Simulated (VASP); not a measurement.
# Zn (C2/m) in VASP: a series of runs

Runs on Zn. Level: LDA. Tasks: electric field gradients.

All numbers are computed with VASP 6.6.1; they aren't measurements. Logs are shortened: lines on timing, memory, paths and dates and some standing lists are left out, and cuts for length are marked.

**1. The cell of the first run**

Symmetry: C2/m, No. 12, monoclinic system. The conventional cell has a = 4.824 Å, b = 2.785 Å, c = 4.512 Å, α = 90.00°, β = 90.00°, γ = 90.00°. Within 2.6 Å of Zn (site symmetry m) lie 3 Zn at 1.94 to 2.47 Å.

**2. Electric field gradients, LDA**

Input file INCAR:

```
  ALGO = Normal
  EDIFF = 1E-8
  ENCUT = 520
  ISIF = 2
  ISMEAR = 0
  LASPH = True
  LCHARG = False
  LEFG = True
  LREAL = False
  LWAVE = False
  NBANDS = 19
  NELM = 80
  PREC = Accurate
  SIGMA = 0.001
```

Input file KPOINTS:

```
k-points
0
Gamma
  12 12 7
```

Input file POSCAR:

```
Zn
1.0
    2.7850770257      0.0000000000      0.0000000000
   -1.3925385129      2.4119474558      0.0000000000
    0.0000000000      0.0000000000      4.5118247817
Zn
2
Direct
    0.2333333333      0.6166666667      0.1750000000
    0.7666666667      0.3833333333      0.8250000000
```

Potentials or basis: VASP PAW LDA potentials, release 64 (Zn).

Command:

```sh
$ cat potpaw_LDA.64/Zn/POTCAR > POTCAR
$ mpirun -np 1 vasp_std > vasp.out
```

OUTCAR:

```text
EDIFF = 1E-8
   ENCUT = 520
   ISIF = 2
   ISMEAR = 0
   LASPH = True
   LREAL = False
   NELM = 80
   PREC = Accurate

 ion  position               nearest neighbor table
   1  0.233  0.617  0.175-   2 1.94   2 2.47   2 2.47
   2  0.767  0.383  0.825-   1 1.94   1 2.47   1 2.47

  LATTYP: Found a hexagonal cell.
 ALAT       =     2.7850770257
 C/A-ratio  =     1.6200000000

  Lattice vectors:

 A1 = (   2.7850770257,   0.0000000000,   0.0000000000)
 A2 = (  -1.3925385129,   2.4119474558,   0.0000000000)
 A3 = (   0.0000000000,   0.0000000000,   4.5118247817)

Analysis of symmetry for initial positions (statically):
=====================================================================
 Subroutine PRICEL returns:
 Original cell was already a primitive cell.

 Routine SETGRP: Setting up the symmetry group for a
 hexagonal supercell.

 Subroutine GETGRP returns: Found  4 space group operations
 (whereof  4 operations were pure point group operations)
 out of a pool of 24 trial point group operations.

The static configuration has the point symmetry C_2h.

Analysis of symmetry for dynamics (positions and initial velocities):
=====================================================================
 Subroutine PRICEL returns:
 Original cell was already a primitive cell.

 Routine SETGRP: Setting up the symmetry group for a
 hexagonal supercell.

 Subroutine GETGRP returns: Found  4 space group operations
 (whereof  4 operations were pure point group operations)
 out of a pool of 24 trial point group operations.

The dynamic configuration has the point symmetry C_2h.

 Subroutine INISYM returns: Found  4 space group operations
 (whereof  4 operations are pure point group operations),
 and found     1 'primitive' translations

----------------------------------------------------------------------------------------

                                     Primitive cell

  volume of cell :      30.3080

  direct lattice vectors                    reciprocal lattice vectors
     2.785077026  0.000000000  0.000000000     0.359056497  0.207301365  0.000000000
    -1.392538513  2.411947456  0.000000000     0.000000000  0.414602730  0.000000000
     0.000000000  0.000000000  4.511824782     0.000000000  0.000000000  0.221639813

  length of vectors
     2.785077026  2.785077026  4.511824782     0.414602730  0.414602730  0.221639813

  position of ions in fractional coordinates (direct lattice)
     0.233333333  0.616666667  0.175000000
     0.766666667  0.383333333  0.825000000

  ion indices of the primitive-cell ions
   primitive index   ion index
                 1           1
                 2           2

----------------------------------------------------------------------------------------

 KPOINTS: k-points

Automatic generation of k-mesh.
 Grid dimensions read from file:
 generate k-points for:   12   12    7

 Generating k-lattice:

  Cartesian coordinates                     Fractional coordinates (reciprocal lattice)
     0.029921375  0.017275114  0.000000000     0.083333333 -0.000000000  0.000000000
     0.000000000  0.034550228  0.000000000     0.000000000  0.083333333  0.000000000
     0.000000000  0.000000000  0.031662830     0.000000000  0.000000000  0.142857143

  Length of vectors
     0.034550228  0.034550228  0.031662830

  Shift w.r.t. Gamma in fractional coordinates (k-lattice)
     0.000000000  0.000000000  0.000000000

 Subroutine IBZKPT returns following result:
 ===========================================

 Found    277 irreducible k-points:

 Following reciprocal coordinates:
            Coordinates               Weight
  0.000000  0.000000  0.000000      1.000000
  0.083333 -0.000000  0.000000      2.000000
  0.000000  0.083333  0.000000      4.000000
  0.166667  0.000000  0.000000      2.000000
  0.000000  0.166667  0.000000      4.000000
  0.250000 -0.000000  0.000000      2.000000
[... 16 lines left out ...]
 -0.083333  0.416667  0.000000      4.000000
 -0.416667  0.333333  0.000000      4.000000
 [... further k-points ...]
   k-points           NKPTS =    277   k-points in BZ     NKDIM =    277   number of bands    NBANDS=     19
   number of dos      NEDOS =    301   number of ions     NIONS =      2
   total plane-waves  NPLWV =  20736
   dimension x,y,z NGX =    24 NGY =   24 NGZ =   36
   dimension x,y,z NGXF=    48 NGYF=   48 NGZF=   72
   ions per type =               2
   NGX,Y,Z   is equivalent  to a cutoff of  14.33, 14.33, 13.26 a.u.
   NGXF,Y,Z  is equivalent  to a cutoff of  28.65, 28.65, 26.53 a.u.
 SYSTEM =  unknown system
   PREC   = accura    normal or accurate (medium, high low for compatibility)
   ISTART =      0    job   : 0-new  1-cont  2-samecut
   ICHARG =      2    charge: 1-file 2-atom 10-const
   ISPIN  =      1    spin polarized calculation?
   LNONCOLLINEAR =      F non collinear calculations
   LSORBIT =      F    spin-orbit coupling
   LASPH  =      T    aspherical Exc in radial PAW
   ENCUT  =  520.0 eV  38.22 Ry    6.18 a.u.   5.18  5.18  8.39*2*pi/ulx,y,z
   NELM   =     80;   NELMIN=  2; NELMDL= -5     # of ELM steps
   EDIFF  = 0.1E-07   stopping-criterion for ELM
   LREAL  =      F    real-space projection
   EDIFFG = 0.1E-06   stopping-criterion for IOM
   NSW    =      0    number of steps for IOM
   IBRION =     -1    ionic relax: 0-MD 1-quasi-New 2-CG
   NFREE  =      0    steps in history (QN), initial steepest desc. (CG)
   ISIF   =      2    stress and relaxation
   ISYM   =      2    0-nonsym 1-usesym 2-fastsym
   POTIM  = 0.5000    time-step for ionic-motion
   TEBEG  =    0.0;   TEEND  =   0.0 temperature during run
   PSTRESS=    0.0 pullay stress
   NELECT =      24.0000    total number of electrons
   NUPDOWN=      -1.0000    fix difference up-down
   EMIN   =  10.00;   EMAX   =-10.00  energy-range for DOS
   EFERMI =   0.00;   METHOD = LEGACY
   ISMEAR =     0;   SIGMA  =   0.00  broadening in eV -4-tet -1-fermi 0-gaus
   EFERMI_NEDOS =   21; number of points for ismear=-14 and -15
   IALGO  =     38    algorithm
   IMIX   =      4    mixing-type and parameters
     AMIX     =   0.40;   BMIX     =  1.00
     AMIX_MAG =   1.60;   BMIX_MAG =  1.00
  volume/ion in A,a.u.               =      15.15       102.26
  Fermi-wavevector in a.u.,A,eV,Ry     =   1.514582  2.862145 31.211206  2.293959
  Thomas-Fermi vector in A             =   2.624220
   LORBIT       =      0    0 simple, 1 ext, 2 COOP (PROOUT), +10 PAW based schemes
   GGA     = CA    functional components
   LHFCALC =     F    Hartree Fock is set to
   AEXX    =    0.0000 exact exchange contribution
   IVDW    =     0    specifies the selected vdW correction
   LEPSILON=     F    determine dielectric tensor
   LRPA    =     F    only Hartree local field effects (RPA)
 non-spin polarized calculation
 Gauss-broadening in eV      SIGMA  =   0.00
  energy-cutoff  :      520.00
  volume of cell :       30.31
 maximum number of plane-waves:       834
 NGX is ok and might be reduce to    24

 number of electron      23.9999994 magnetization

 Free energy of the ion-electron system (eV)
  ---------------------------------------------------
  ext. energy  EPLUGINS =         0.00000000
  ---------------------------------------------------
  free energy    TOTEN  =        -1.93754286 eV

  energy without entropy =       -1.93754108  energy(sigma->0) =       -1.93754197

 E-fermi :   2.9176     XC(G=0): -11.7273

 val. band max:        2.9129722672   @ k =   0.3333   0.3333   0.4286
 cond. band min:       2.9181059905   @ k =  -0.4167   0.4167   0.4286
 fundamental gap:      0.0051337233
 Fermi energy:         2.9176290542

 k-point     1 :       0.0000    0.0000    0.0000
  band No.  band energies     occupation
      1      -8.1912      2.00000
      2      -6.5787      2.00000
      3      -6.4020      2.00000
      4      -5.8381      2.00000
      5      -5.5790      2.00000
      6      -5.3107      2.00000
[... 11 lines left out ...]
     18      20.3176      0.00000
     19      21.2716      0.00000

 k-point     2 :       0.0833   -0.0000    0.0000
  band No.  band energies     occupation
      1      -8.0172      2.00000
      2      -6.5556      2.00000
      3      -6.3644      2.00000
      4      -5.8191      2.00000
      5      -5.5409      2.00000
      6      -5.3907      2.00000
[... 476 lines left out ...]
 k-point    24 :      -0.4167    0.3333    0.0000
  band No.  band energies     occupation
      1      -6.6992      2.00000
      2      -6.4209      2.00000
      3      -6.2204      2.00000
      4      -5.9594      2.00000
      5      -5.0620      2.00000
      6      -4.8839      2.00000
[... 11 lines left out ...]
     18      15.5986      0.00000
     19      18.6536      0.00000

 [... further k-points ...]

------------------------ aborting loop because EDIFF is reached ----------------------------------------

  FORCE on cell =-STRESS in cart. coord.  units (eV):
  Direction    XX          YY          ZZ          XY          YZ          ZX
  --------------------------------------------------------------------------------------
  -------------------------------------------------------------------------------------
  Total        2.7706147      1.1164843      7.7945631      1.4325189      2.7386186      4.7434266
  in kB      146.4635106     59.0209153    412.0454126     75.7275089    144.7720951    250.7526239
  external PRESSURE =     205.8432795 kB  Pullay stress =       0.0000000 kB

 VOLUME and BASIS-vectors are now :
 -----------------------------------------------------------------------------
  energy-cutoff  :      520.00
  volume of cell :       30.31
      direct lattice vectors                 reciprocal lattice vectors
     2.785077026  0.000000000  0.000000000     0.359056497  0.207301365  0.000000000
    -1.392538513  2.411947456  0.000000000     0.000000000  0.414602730  0.000000000
     0.000000000  0.000000000  4.511824782     0.000000000  0.000000000  0.221639813

 POSITION                                       TOTAL-FORCE (eV/Angst)
 -----------------------------------------------------------------------------------
     -0.20888      1.48737      0.78957         3.055686      1.764201      6.449329
      1.60142      0.92458      3.72226        -3.055686     -1.764201     -6.449329
 -----------------------------------------------------------------------------------
    total drift:                               -0.000000      0.000000     -0.000000

  FREE ENERGIE OF THE ION-ELECTRON SYSTEM (eV)
  ---------------------------------------------------
  free  energy   TOTEN  =        -1.9375428647 eV

  energy  without entropy=       -1.9375410814  energy(sigma->0) =       -1.93754197

 Electric field gradients (V/A^2)
---------------------------------------------------------------------
 ion       V_xx      V_yy      V_zz      V_xy      V_xz      V_yz
---------------------------------------------------------------------
   1      -9.036    15.578    -6.542   -21.313   -19.006   -10.973
   2      -9.036    15.578    -6.542   -21.313   -19.006   -10.973
---------------------------------------------------------------------

 Electric field gradients after diagonalization (V/A^2)
 (convention: |V_zz| > |V_xx| > |V_yy|)
----------------------------------------------------------------------
 ion       V_xx      V_yy      V_zz     asymmetry (V_yy - V_xx)/ V_zz
----------------------------------------------------------------------
   1      27.883     9.219   -37.102       0.503
   2      27.883     9.219   -37.102       0.503
----------------------------------------------------------------------

           NMR quadrupolar parameters

 Cq : quadrupolar parameter    Cq=e*Q*V_zz/h
 eta: asymmetry parameters     (V_yy - V_xx)/ V_zz
 Q  : nuclear electric quadrupole moment in mb (millibarn)
----------------------------------------------------------------------
 ion       Cq(MHz)       eta       Q (mb)
----------------------------------------------------------------------
   1      -0.090       0.503       1.000
   2      -0.090       0.503       1.000
----------------------------------------------------------------------
```

Wall time 2.5 min (1 thread of Intel Xeon Platinum 8375C at 2.90GHz (Ice Lake), shared host); peak memory 0.23 GiB.

What came out:

```yaml
Free_energy: -1.9375 eV
Pressure: 20.6 GPa
Largest_force: 7.351 eV/Å
Band_gap_on_the_k_mesh: zero (bands 12 and 13 overlap by 3.24 eV)
Largest_electric_field_gradient_by_atom: Zn -37.1 V/Å²
```

Forces in eV/Å, atoms in the order of the input:
```
Zn   3.056  1.764  6.449
Zn  -3.056 -1.764 -6.449
```

Stress tensor (GPa, compression positive):
```
14.65  7.57 25.08
 7.57  5.90 14.48
25.08 14.48 41.20
```

Levels at points of the mesh, in eV from the Fermi level:
```tsv
k point	band 9	band 10	band 11	band 12	band 13	band 14	band 15	band 16
(0.00, 0.00, 0.00)	-7.51	-7.39	-7.05	-2.01	-1.67	13.93	14.98	15.37
(0.50, 0.00, 0.00)	-7.42	-7.29	-3.55	-3.43	3.44	3.72	6.38	6.78
(0.00, 0.50, 0.00)	-7.44	-7.07	-3.74	-3.12	3.09	4.51	4.89	7.48
```

Electric field gradients, principal values (V/Å²):
| atom | least | middle | greatest (by size) |
| --- | --- | --- | --- |
| 1 Zn | 9.219 | 27.883 | -37.102 |
| 2 Zn | 9.219 | 27.883 | -37.102 |

Caveat: the stress differs along the axes, from 6 to 41 GPa; without QUAD_EFG the Cq values of the log hold for a quadrupole moment of 1 mb, not for the nuclei; forces of over 1 eV/Å act on the atoms, so gaps and moduli don't describe the material at rest.

**3. Electric field gradients, LDA**

Input file INCAR:

```
PREC = Accurate
ENCUT = 400
EDIFF = 1E-8
ISMEAR = 1
SIGMA = 0.025
LREAL = False
LASPH = True
NELM = 120
ALGO = Normal
ISIF = 2
LWAVE = False
LCHARG = False
GGA = CA
LEFG = True
NBANDS = 19
GGA_COMPAT = False
```

Input file KPOINTS:

```
regular mesh
0
Gamma
  12 12 7
```

Input file POSCAR:

```
Zn
1.0
    2.7850770257      0.0000000000      0.0000000000
   -1.3925385129      2.4119474558      0.0000000000
    0.0000000000      0.0000000000      4.5118247817
Zn
2
Direct
    0.2133333333      0.6066666667      0.1600000000
    0.7866666667      0.3933333333      0.8400000000
```

Potentials or basis: VASP PAW LDA potentials, release 64 (Zn).

Command:

```sh
$ cat potpaw_LDA.64/Zn/POTCAR > POTCAR
$ mpirun -np 1 vasp_std > vasp.out
```

OUTCAR:

```text
PREC = Accurate
   ENCUT = 400
   EDIFF = 1E-8
   ISMEAR = 1
   LREAL = False
   LASPH = True
   NELM = 120
   ISIF = 2
   GGA = CA

 ion  position               nearest neighbor table
   1  0.213  0.607  0.160-   2 1.77   2 2.44   2 2.44
   2  0.787  0.393  0.840-   1 1.77   1 2.44   1 2.44

  LATTYP: Found a hexagonal cell.
 ALAT       =     2.7850770257
 C/A-ratio  =     1.6200000000

  Lattice vectors:

 A1 = (   2.7850770257,   0.0000000000,   0.0000000000)
 A2 = (  -1.3925385129,   2.4119474558,   0.0000000000)
 A3 = (   0.0000000000,   0.0000000000,   4.5118247817)

Analysis of symmetry for initial positions (statically):
=====================================================================
 Subroutine PRICEL returns:
 Original cell was already a primitive cell.

 Routine SETGRP: Setting up the symmetry group for a
 hexagonal supercell.
[... 716 lines left out ...]
  energy-cutoff  :      400.00
  volume of cell :       30.31
      direct lattice vectors                 reciprocal lattice vectors
     2.785077026  0.000000000  0.000000000     0.359056497  0.207301365  0.000000000
    -1.392538513  2.411947456  0.000000000     0.000000000  0.414602730  0.000000000
     0.000000000  0.000000000  4.511824782     0.000000000  0.000000000  0.221639813

 POSITION                                       TOTAL-FORCE (eV/Angst)
 -----------------------------------------------------------------------------------
     -0.25066      1.46325      0.72189         6.366469      3.675682     12.105622
      1.64320      0.94870      3.78993        -6.366469     -3.675682    -12.105622
 -----------------------------------------------------------------------------------
    total drift:                               -0.000000      0.000000     -0.000000

  FREE ENERGIE OF THE ION-ELECTRON SYSTEM (eV)
  ---------------------------------------------------
  free  energy   TOTEN  =        -0.2166851276 eV

  energy  without entropy=       -0.2166290242  energy(sigma->0) =       -0.21666643

 Electric field gradients (V/A^2)
---------------------------------------------------------------------
 ion       V_xx      V_yy      V_zz      V_xy      V_xz      V_yz
---------------------------------------------------------------------
   1      -8.495    24.214   -15.719   -28.324   -29.785   -17.196
   2      -8.495    24.214   -15.719   -28.324   -29.785   -17.196
---------------------------------------------------------------------

 Electric field gradients after diagonalization (V/A^2)
 (convention: |V_zz| > |V_xx| > |V_yy|)
----------------------------------------------------------------------
 ion       V_xx      V_yy      V_zz     asymmetry (V_yy - V_xx)/ V_zz
----------------------------------------------------------------------
   1      40.566    14.411   -54.977       0.476
   2      40.566    14.411   -54.977       0.476
----------------------------------------------------------------------

           NMR quadrupolar parameters

 Cq : quadrupolar parameter    Cq=e*Q*V_zz/h
 eta: asymmetry parameters     (V_yy - V_xx)/ V_zz
 Q  : nuclear electric quadrupole moment in mb (millibarn)
----------------------------------------------------------------------
 ion       Cq(MHz)       eta       Q (mb)
----------------------------------------------------------------------
   1      -0.133       0.476       1.000
   2      -0.133       0.476       1.000
----------------------------------------------------------------------
```

OSZICAR:

```text
N       E                     dE             d eps       ncg     rms          rms(c)
DAV:   1     0.107651419330E+03    0.10765E+03   -0.10691E+04 10926   0.172E+03
DAV:   2     0.476032902800E+01   -0.10289E+03   -0.10003E+03 10639   0.275E+02
DAV:   3    -0.573562246374E+00   -0.53339E+01   -0.53156E+01 11685   0.707E+01
DAV:   4    -0.607667364618E+00   -0.34105E-01   -0.34100E-01 11402   0.589E+00
DAV:   5    -0.607723466600E+00   -0.56102E-04   -0.56102E-04 11415   0.218E-01    0.104E+01
DAV:   6    -0.288791429744E+00    0.31893E+00   -0.61416E-01 13464   0.170E+01    0.630E+00
DAV:   7    -0.224086934115E+00    0.64704E-01   -0.10733E-01 11041   0.283E+00    0.153E+00
DAV:   8    -0.217503330539E+00    0.65836E-02   -0.58312E-03 12672   0.103E+00    0.253E-01
DAV:   9    -0.216671086548E+00    0.83224E-03   -0.25936E-03 11155   0.369E-01    0.228E-02
DAV:  10    -0.216685069228E+00   -0.13983E-04   -0.13547E-04 11141   0.111E-01    0.122E-02
DAV:  11    -0.216685289099E+00   -0.21987E-06   -0.51943E-06 13294   0.501E-02    0.286E-03
DAV:  12    -0.216685129220E+00    0.15988E-06   -0.13860E-06 12778   0.189E-02    0.106E-03
DAV:  13    -0.216685127623E+00    0.15966E-08   -0.27149E-08 10408   0.133E-03
   1 F= -.21668513E+00 E0= -.21666643E+00  d E =-.561034E-04
```

It took 64 s on 1 thread of Intel Xeon 8481C, shared host; peak memory 0.19 GiB.

Results:

* Free energy: -0.2167 eV
* Pressure: 42.1 GPa
* Largest force: 14.163 eV/Å
* Band gap on the k mesh: zero (bands 12 and 13 overlap by 3.07 eV)
* Largest electric field gradient by atom: Zn -55.0 V/Å²

Forces in eV/Å, atoms in the order of the input:
```
Zn    6.366   3.676  12.106
Zn   -6.366  -3.676 -12.106
```

Electric field gradients, principal values (V/Å²):
```
atom   least  middle  greatest (by size)
1 Zn  14.411  40.566             -54.977
2 Zn  14.411  40.566             -54.977
```

Caveat: the stress differs along the axes, from 14 to 81 GPa; without QUAD_EFG the Cq values of the log hold for a quadrupole moment of 1 mb, not for the nuclei; forces of over 1 eV/Å act on the atoms, so gaps and moduli don't describe the material at rest.
